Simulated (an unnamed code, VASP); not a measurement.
# One calculation of YSb2, two programs

The input INCAR:

```
SYSTEM = YSb2
PREC = Accurate ; ENCUT = 500
EDIFF = 1E-6 ; ISMEAR = -1
SIGMA = 0.05 ; LREAL = .False.
LASPH = .True. ; NELM = 120
ALGO = Normal ; ISIF = 2
LWAVE = .False. ; LCHARG = .True.
GGA = PE ; LELF = .True.
LVHAR = .True. ; NBANDS = 18
GGA_COMPAT = .False.
```

File KPOINTS:

```
Automatic mesh
0
Gamma
  5 5 2
  0 0 0
```

File POSCAR:

```
YSb2
1.0
    1.8012540000     -3.1850150000      0.0000000000
    1.8012540000      3.1850150000      0.0000000000
    0.0000000000      0.0000000000      7.5164550000
Sb Y
2 1
Direct
    0.0000000000      0.5000000000      0.3262350000
    0.5000000000      0.0000000000      0.6737650000
    0.0000000000      0.0000000000      0.0000000000
```

File input.yaml:

```yaml
crystal:
  lattice:
    - [1.801254, -3.185015, 0.0]
    - [1.801254, 3.185015, 0.0]
    - [0.0, 0.0, 7.516455]
  atoms:
    - { symbol: Sb, position: [0.0, 0.5, 0.326235] }
    - { symbol: Sb, position: [0.5, 0.0, 0.673765] }
    - { symbol: "Y", position: [0.0, 0.0, 0.0] }
hamiltonian:
  xc: pbe
  pseudopotentials: { kind: paw }
kpoints:
  mp_grid: { grid: [5, 5, 2] }
scf:
  occupations: { method: fermi_dirac, width: 0.05 }
output:
  forces: true
  stress: true
  eigenvalues: true
```

Alike in both runs: task single point; functional PBE; k mesh 5 × 5 × 2; occupations fermi-dirac, width 0.05 eV; no spin polarisation.

```csv
,VASP,unnamed code
version,VASP 6.6.1,unnamed code
potentials or method,"VASP PAW PBE potentials, release 64 (Sb, Y_sv)",unnamed-code PAW
plane-wave cutoff (eV),500,420
valence electrons in the cell,21,41
```

VASP gave:

```
gap on the k mesh at the Fermi level (eV)                     : none
pressure (GPa)                                                : -0.3
traceless stress, the component that is largest in VASP (GPa) : -0.49
rms of the force components (eV/Å)                            : 0.099
```

Question: Which values does the unnamed code return?

Answer: gap on the k mesh at the Fermi level (eV): none; pressure (GPa): -0.3; traceless stress, the component that is largest in VASP (GPa): -0.51; rms of the force components (eV/Å): 0.099.

Atom by atom the forces differ by 0.000 eV/Å (rms over components). A gap of «none» marks a metal or a gap that the smearing closes. VASP's potentials hold 21 valence electrons a cell and the unnamed code's 41, so a difference there can come from the potentials and not from the codes.

The k mesh is coarse, so the values compare programs but aren't converged. Neither program's run includes spin-orbit coupling.

How long it took:

- unnamed code: 1.3 s of wall time on 2 threads of an Intel Xeon 6975P-C (Granite Rapids), started by `dft run input.yaml --threads 2 --pin off --max-ram 5632MiB --backend cpu --events-out ev --progress --plain --runs-dir out`.

Each time is that of a single run on a host shared with other jobs, which can slow it. A time includes anything else that the run computed. The unnamed code was a development build. These times show the scale of the cost.
